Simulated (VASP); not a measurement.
# Ni (P6_3/mmc) in VASP: notebook

Runs on Ni. Level: r2SCAN. Tasks: single point.

Program: VASP 6.6.1. These are calculated values, not measurements. Logs are shortened: lines on timing, memory, paths and dates and some standing lists are left out, and cuts for length are marked.

## 1. The cell of the first run

It takes space group P6_3/mmc (No. 194, hexagonal). The conventional cell has a = 2.379 Å, b = 2.379 Å, c = 3.924 Å, α = 90.00°, β = 90.00°, γ = 120.00°. Within 3.1 Å of Ni (site symmetry -6m2) lie 12 Ni at 2.38 to 2.39 Å.

## 2. Single point, r2SCAN (volume scaled by 0.92)

Input file POSCAR:

```
Ni
1.0
    2.3788041079      0.0000000000      0.0000000000
   -1.1894020539      2.0601047881      0.0000000000
    0.0000000000      0.0000000000      3.9237607627
Ni
2
Direct
    0.3333333333      0.6666666667      0.2500000000
    0.6666666667      0.3333333333      0.7500000000
```

Input file INCAR.step1:

```
SYSTEM = Ni
ALGO     = Normal         ! electronic algorithm
EDIFF    = 1E-4           ! SCF threshold, eV
ENCUT    = 520            ! plane-wave cutoff, eV
GGA      = PE             ! functional
ISMEAR   = -1             ! smearing method
LASPH    = .TRUE.         ! aspherical terms in the spheres
LCHARG   = .FALSE.        ! write CHGCAR
LREAL    = .FALSE.        ! projectors in reciprocal space
LWAVE    = .TRUE.         ! write WAVECAR
NBANDS   = 17             ! bands
NELM     = 80             ! most SCF steps
PREC     = Accurate       ! precision mode
SIGMA    = 0.1            ! smearing width, eV
```

Input file INCAR.step2:

```
SYSTEM = Ni
ALGO     = Normal         ! electronic algorithm
EDIFF    = 1E-6           ! SCF threshold, eV
ENCUT    = 520            ! plane-wave cutoff, eV
ISIF     = 2              ! what is computed and relaxed
ISMEAR   = -1             ! smearing method
ISTART   = 1            
LASPH    = .TRUE.         ! aspherical terms in the spheres
LCHARG   = .FALSE.        ! write CHGCAR
LMIXTAU  = .TRUE.       
LREAL    = .FALSE.        ! projectors in reciprocal space
LWAVE    = .FALSE.        ! write WAVECAR
METAGGA  = R2SCAN         ! meta-GGA
NBANDS   = 17             ! bands
NELM     = 80             ! most SCF steps
PREC     = Accurate       ! precision mode
SIGMA    = 0.1            ! smearing width, eV
```

Input file KPOINTS:

```
k-points
0
G
  17 17 9
  0 0 0
```

Potentials or basis: VASP PAW PBE potentials, release 64 (Ni).

Command:

```console
cat potpaw_PBE.64/Ni/POTCAR > POTCAR
cp INCAR.step1 INCAR
mpirun -np 1 vasp_std > vasp.out
cp INCAR.step2 INCAR
mpirun -np 1 vasp_std > vasp.out
```

OUTCAR:

```text
SYSTEM = Ni
   EDIFF = 1E-6
   ENCUT = 520
   ISIF = 2
   ISMEAR = -1
   ISTART = 1
   LASPH = .TRUE.
   LREAL = .FALSE.
   METAGGA = R2SCAN
   NELM = 80
   PREC = Accurate

 ion  position               nearest neighbor table
   1  0.333  0.667  0.250-   2 2.39   2 2.39   2 2.39   2 2.39   2 2.39   2 2.39
   2  0.667  0.333  0.750-   1 2.39   1 2.39   1 2.39   1 2.39   1 2.39   1 2.39

  LATTYP: Found a hexagonal cell.
 ALAT       =     2.3788041079
 C/A-ratio  =     1.6494677934

  Lattice vectors:

 A1 = (   2.3788041079,   0.0000000000,   0.0000000000)
 A2 = (  -1.1894020539,   2.0601047881,   0.0000000000)
 A3 = (   0.0000000000,   0.0000000000,   3.9237607627)

Analysis of symmetry for initial positions (statically):
=====================================================================
 Subroutine PRICEL returns:
 Original cell was already a primitive cell.

 Routine SETGRP: Setting up the symmetry group for a
 hexagonal supercell.

 Subroutine GETGRP returns: Found 24 space group operations
 (whereof 12 operations were pure point group operations)
 out of a pool of 24 trial point group operations.

The static configuration has the point symmetry D_3d.
 The point group associated with its full space group is D_6h.

Analysis of symmetry for dynamics (positions and initial velocities):
=====================================================================
 Subroutine PRICEL returns:
 Original cell was already a primitive cell.

 Routine SETGRP: Setting up the symmetry group for a
 hexagonal supercell.

 Subroutine GETGRP returns: Found 24 space group operations
 (whereof 12 operations were pure point group operations)
 out of a pool of 24 trial point group operations.

The dynamic configuration has the point symmetry D_3d.
 The point group associated with its full space group is D_6h.

 Subroutine INISYM returns: Found 24 space group operations
 (whereof 12 operations are pure point group operations),
 and found     1 'primitive' translations

----------------------------------------------------------------------------------------

                                     Primitive cell

  volume of cell :      19.2287

  direct lattice vectors                    reciprocal lattice vectors
     2.378804108  0.000000000  0.000000000     0.420379298  0.242706101  0.000000000
    -1.189402054  2.060104788  0.000000000     0.000000000  0.485412201  0.000000000
     0.000000000  0.000000000  3.923760763     0.000000000  0.000000000  0.254857536

  length of vectors
     2.378804108  2.378804108  3.923760763     0.485412201  0.485412201  0.254857536

  position of ions in fractional coordinates (direct lattice)
     0.333333333  0.666666667  0.250000000
     0.666666667  0.333333333  0.750000000

  ion indices of the primitive-cell ions
   primitive index   ion index
                 1           1
                 2           2

----------------------------------------------------------------------------------------

 KPOINTS: k-points

Automatic generation of k-mesh.
 Grid dimensions read from file:
 generate k-points for:   17   17    9

 Generating k-lattice:

  Cartesian coordinates                     Fractional coordinates (reciprocal lattice)
     0.024728194  0.014276829  0.000000000     0.058823529  0.000000000  0.000000000
     0.000000000  0.028553659  0.000000000     0.000000000  0.058823529  0.000000000
     0.000000000  0.000000000  0.028317504     0.000000000  0.000000000  0.111111111

  Length of vectors
     0.028553659  0.028553659  0.028317504

  Shift w.r.t. Gamma in fractional coordinates (k-lattice)
     0.000000000  0.000000000  0.000000000

 Subroutine IBZKPT returns following result:
 ===========================================

 Found    165 irreducible k-points:

 Following reciprocal coordinates:
            Coordinates               Weight
  0.000000  0.000000  0.000000      1.000000
  0.058824  0.000000  0.000000      6.000000
  0.117647  0.000000  0.000000      6.000000
  0.176471 -0.000000  0.000000      6.000000
  0.235294  0.000000  0.000000      6.000000
  0.294118  0.000000  0.000000      6.000000
[... 16 lines left out ...]
  0.411765  0.117647  0.000000     12.000000
  0.176471  0.176471  0.000000      6.000000
 [... further k-points ...]
   k-points           NKPTS =    165   k-points in BZ     NKDIM =    165   number of bands    NBANDS=     17
   number of dos      NEDOS =    301   number of ions     NIONS =      2
   total plane-waves  NPLWV =   9720
   dimension x,y,z NGX =    18 NGY =   18 NGZ =   30
   dimension x,y,z NGXF=    36 NGYF=   36 NGZF=   60
   ions per type =               2
   NGX,Y,Z   is equivalent  to a cutoff of  12.58, 12.58, 12.71 a.u.
   NGXF,Y,Z  is equivalent  to a cutoff of  25.16, 25.16, 25.42 a.u.
 SYSTEM =  Ni
   PREC   = accura    normal or accurate (medium, high low for compatibility)
   ISTART =      1    job   : 0-new  1-cont  2-samecut
   ICHARG =      0    charge: 1-file 2-atom 10-const
   ISPIN  =      1    spin polarized calculation?
   LNONCOLLINEAR =      F non collinear calculations
   LSORBIT =      F    spin-orbit coupling
   LASPH  =      T    aspherical Exc in radial PAW
   ENCUT  =  520.0 eV  38.22 Ry    6.18 a.u.   4.42  4.42  7.30*2*pi/ulx,y,z
   NELM   =     80;   NELMIN=  2; NELMDL=  0     # of ELM steps
   EDIFF  = 0.1E-05   stopping-criterion for ELM
   LREAL  =      F    real-space projection
   EDIFFG = 0.1E-04   stopping-criterion for IOM
   NSW    =      0    number of steps for IOM
   IBRION =     -1    ionic relax: 0-MD 1-quasi-New 2-CG
   NFREE  =      0    steps in history (QN), initial steepest desc. (CG)
   ISIF   =      2    stress and relaxation
   ISYM   =      2    0-nonsym 1-usesym 2-fastsym
   POTIM  = 0.5000    time-step for ionic-motion
   TEBEG  =    0.0;   TEEND  =   0.0 temperature during run
   PSTRESS=    0.0 pullay stress
   NELECT =      20.0000    total number of electrons
   NUPDOWN=      -1.0000    fix difference up-down
   EMIN   =  10.00;   EMAX   =-10.00  energy-range for DOS
   EFERMI =   0.00;   METHOD = LEGACY
   ISMEAR =    -1;   SIGMA  =   0.10  broadening in eV -4-tet -1-fermi 0-gaus
   EFERMI_NEDOS =   21; number of points for ismear=-14 and -15
   IALGO  =     38    algorithm
   IMIX   =      4    mixing-type and parameters
     AMIX     =   0.40;   BMIX     =  1.00
     AMIX_MAG =   1.60;   BMIX_MAG =  1.00
  volume/ion in A,a.u.               =       9.61        64.88
  Fermi-wavevector in a.u.,A,eV,Ry     =   1.658701  3.134490 37.433540  2.751288
  Thomas-Fermi vector in A             =   2.746236
   LORBIT       =      0    0 simple, 1 ext, 2 COOP (PROOUT), +10 PAW based schemes
   METAGGA = R2SCAN    functional components
   LHFCALC =     F    Hartree Fock is set to
   AEXX    =    0.0000 exact exchange contribution
   IVDW    =     0    specifies the selected vdW correction
   LEPSILON=     F    determine dielectric tensor
   LRPA    =     F    only Hartree local field effects (RPA)
 non-spin polarized calculation
  energy-cutoff  :      520.00
  volume of cell :       19.23
 maximum number of plane-waves:       549
 NGX is ok and might be reduce to    18
   NGX =  9   NGY =  9   NGZ = 15

 number of electron      20.0000003 magnetization

 Free energy of the ion-electron system (eV)
  ---------------------------------------------------
  ext. energy  EPLUGINS =         0.00000000
  ---------------------------------------------------
  free energy    TOTEN  =       -23.57575882 eV

  energy without entropy =      -23.40791309  energy(sigma->0) =      -23.49183596

 E-fermi :  10.8679     XC(G=0): -15.2194

 val. band max:       10.8667246153   @ k =   0.4706   0.0000   0.0000
 cond. band min:      10.8694660792   @ k =   0.4706   0.0588   0.4444
 fundamental gap:      0.0027414639
 Fermi energy:        10.8678662943

 k-point     1 :       0.0000    0.0000    0.0000
  band No.  band energies     occupation
      1       0.7539      2.00000
      2       5.5261      2.00000
      3       8.5564      2.00000
      4       8.6495      2.00000
      5       8.6495      2.00000
      6       8.9852      2.00000
[... 9 lines left out ...]
     16      39.1577      0.00000
     17      39.1605      0.00000

 k-point     2 :       0.0588    0.0000    0.0000
  band No.  band energies     occupation
      1       0.8923      2.00000
      2       5.6159      2.00000
      3       8.4374      2.00000
      4       8.7150      2.00000
      5       8.7474      2.00000
      6       8.9493      2.00000
[... 9 lines left out ...]
     16      37.5012      0.00000
     17      38.8424      0.00000

 k-point     3 :       0.1176    0.0000    0.0000
  band No.  band energies     occupation
      1       1.3011      2.00000
      2       5.8655      2.00000
      3       8.2350      2.00000
      4       8.7003      2.00000
      5       8.8026      2.00000
      6       8.9060      2.00000
[... 9 lines left out ...]
     16      35.8433      0.00000
     17      38.7643      0.00000

 k-point     4 :       0.1765   -0.0000    0.0000
  band No.  band energies     occupation
      1       1.9593      2.00000
      2       6.2053      2.00000
      3       8.0064      2.00000
      4       8.0259      2.00000
      5       8.6710      2.00000
      6       9.1861      2.00000
[... 9 lines left out ...]
     16      35.0133      0.00000
     17      36.6169      0.00000

 k-point     5 :       0.2353    0.0000    0.0000
  band No.  band energies     occupation
      1       2.8243      2.00000
      2       6.4893      2.00000
      3       7.4671      2.00000
      4       7.8358      2.00000
      5       8.5646      2.00000
      6       9.0210      2.00000
[... 9 lines left out ...]
     16      33.9003      0.00000
     17      33.9829      0.00000

 k-point     6 :       0.2941    0.0000    0.0000
  band No.  band energies     occupation
      1       3.8144      2.00000
      2       6.5480      2.00000
      3       7.0269      2.00000
      4       7.8014      2.00000
      5       8.5941      2.00000
      6       8.8584      2.00000
[... 9 lines left out ...]
     16      31.3340      0.00000
     17      32.4123      0.00000
[... 281 lines left out ...]
 k-point    21 :       0.2941    0.1176    0.0000
  band No.  band energies     occupation
      1       5.0991      2.00000
      2       6.6212      2.00000
      3       6.7227      2.00000
      4       7.6029      2.00000
      5       8.4575      2.00000
      6       8.7867      2.00000
[... 9 lines left out ...]
     16      29.2537      0.00000
     17      31.1949      0.00000

 k-point    22 :       0.3529    0.1176    0.0000
  band No.  band energies     occupation
      1       5.7916      2.00000
      2       6.4498      2.00000
      3       6.5460      2.00000
      4       7.7972      2.00000
      5       8.4207      2.00000
      6       8.7182      2.00000
[... 9 lines left out ...]
     16      27.1275      0.00000
     17      29.0040      0.00000

 k-point    23 :       0.4118    0.1176    0.0000
  band No.  band energies     occupation
      1       6.1317      2.00000
      2       6.3162      2.00000
      3       6.4585      2.00000
      4       8.0049      2.00000
      5       8.4434      2.00000
      6       8.5803      2.00000
[... 9 lines left out ...]
     16      25.4480      0.00000
     17      27.5432      0.00000

 k-point    24 :       0.1765    0.1765    0.0000
  band No.  band energies     occupation
      1       4.0748      2.00000
      2       6.9177      2.00000
      3       7.0513      2.00000
      4       7.3519      2.00000
      5       8.5104      2.00000
      6       8.6273      2.00000
[... 9 lines left out ...]
     16      32.7560      0.00000
     17      33.7073      0.00000

 [... further k-points ...]
[... 5 lines left out ...]
  --------------------------------------------------------------------------------------
  -------------------------------------------------------------------------------------
  Total        2.8355600      2.8355600      2.8149985      0.0000000     -0.0000000      0.0000000
  in kB      236.2647398    236.2647398    234.5515090      0.0000000     -0.0000000      0.0000000
  external PRESSURE =     235.6936628 kB  Pullay stress =       0.0000000 kB

 VOLUME and BASIS-vectors are now :
 -----------------------------------------------------------------------------
  energy-cutoff  :      520.00
  volume of cell :       19.23
      direct lattice vectors                 reciprocal lattice vectors
     2.378804108  0.000000000  0.000000000     0.420379298  0.242706101  0.000000000
    -1.189402054  2.060104788  0.000000000     0.000000000  0.485412201  0.000000000
     0.000000000  0.000000000  3.923760763     0.000000000  0.000000000  0.254857536

 POSITION                                       TOTAL-FORCE (eV/Angst)
 -----------------------------------------------------------------------------------
     -0.00000      1.37340      0.98094        -0.000000     -0.000000      0.000000
      1.18940      0.68670      2.94282         0.000000      0.000000      0.000000
 -----------------------------------------------------------------------------------
    total drift:                                0.000000     -0.000000     -0.000000

  FREE ENERGIE OF THE ION-ELECTRON SYSTEM (eV)
  ---------------------------------------------------
  free  energy   TOTEN  =       -23.5757588169 eV

  energy  without entropy=      -23.4079130934  energy(sigma->0) =      -23.49183596
```

Wall time 2.5 min (1 thread of Intel Xeon Platinum 8488C (Sapphire Rapids), shared host); peak memory 0.16 GiB.

Results:

| Quantity | Value |
| --- | --- |
| Free energy | -23.5758 eV |
| Pressure | 23.6 GPa |
| Band gap on the k mesh | zero (band 10 reaches 10.99 eV, above the bottom of band 11 at 10.38 eV) |

Caveat: the PAW data sets were made with another functional, which shifts forces and pressure a little; the run has no spin polarisation. Spin polarisation is off, so any magnetic state and its effect on volume and gap are missing.

## 3. Single point, r2SCAN (volume scaled by 0.96)

Input file POSCAR:

```
Ni
1.0
    2.4127916156      0.0000000000      0.0000000000
   -1.2063958078      2.0895388331      0.0000000000
    0.0000000000      0.0000000000      3.9798220621
Ni
2
Direct
    0.3333333333      0.6666666667      0.2500000000
    0.6666666667      0.3333333333      0.7500000000
```

Input file INCAR.step1:

```
PREC = Accurate
ENCUT = 520
ISMEAR = -1
SIGMA = 0.1
LREAL = F
LASPH = T
NELM = 60
NBANDS = 17
GGA = PE
ALGO = Normal
EDIFF = 1E-4
LWAVE = T
LCHARG = F
```

Input file INCAR.step2:

```
PREC = Accurate
ENCUT = 520
EDIFF = 1E-6
ISMEAR = -1
SIGMA = 0.1
LREAL = F
LASPH = T
NELM = 60
ALGO = Normal
ISIF = 2
LWAVE = F
LCHARG = T
METAGGA = R2SCAN
LMIXTAU = T
LELF = T
LVHAR = T
NBANDS = 17
ISTART = 1
```

Input file KPOINTS:

```
Automatic mesh
0
Gamma
  17 17 9
```

Potentials or basis: VASP PAW PBE potentials, release 64 (Ni).

Command:

```console
cat potpaw_PBE.64/Ni/POTCAR > POTCAR
cp INCAR.step1 INCAR
mpirun -np 1 vasp_std > vasp.out
cp INCAR.step2 INCAR
mpirun -np 1 vasp_std > vasp.out
```

It took 1.9 min on 1 thread of Intel Xeon Platinum 8488C (Sapphire Rapids), shared host; peak memory 0.16 GiB.

Results (log left out):

```
Free energy            : -23.6640 eV
Pressure               : 10.8 GPa
Band gap on the k mesh : zero (band 10 reaches 10.31 eV, above the bottom of band 11 at 9.73 eV)
```

Stress tensor (GPa, compression positive):
```
10.83  0.00  0.00
 0.00 10.83  0.00
 0.00  0.00 10.69
```

Levels at points of the mesh, in eV from the Fermi level:
| k point | band 7 | band 8 | band 9 | band 10 | band 11 | band 12 | band 13 | band 14 |
| --- | --- | --- | --- | --- | --- | --- | --- | --- |
| (0.00, 0.00, 0.00) | -1.77 | -1.29 | -1.29 | -0.44 | -0.21 | -0.21 | 6.80 | 24.44 |

Caveat: the PAW data sets were made with another functional, which shifts forces and pressure a little; the run has no spin polarisation. Spin polarisation is off, so any magnetic state and its effect on volume and gap are missing.

(Part 1 of 2 ends here.)
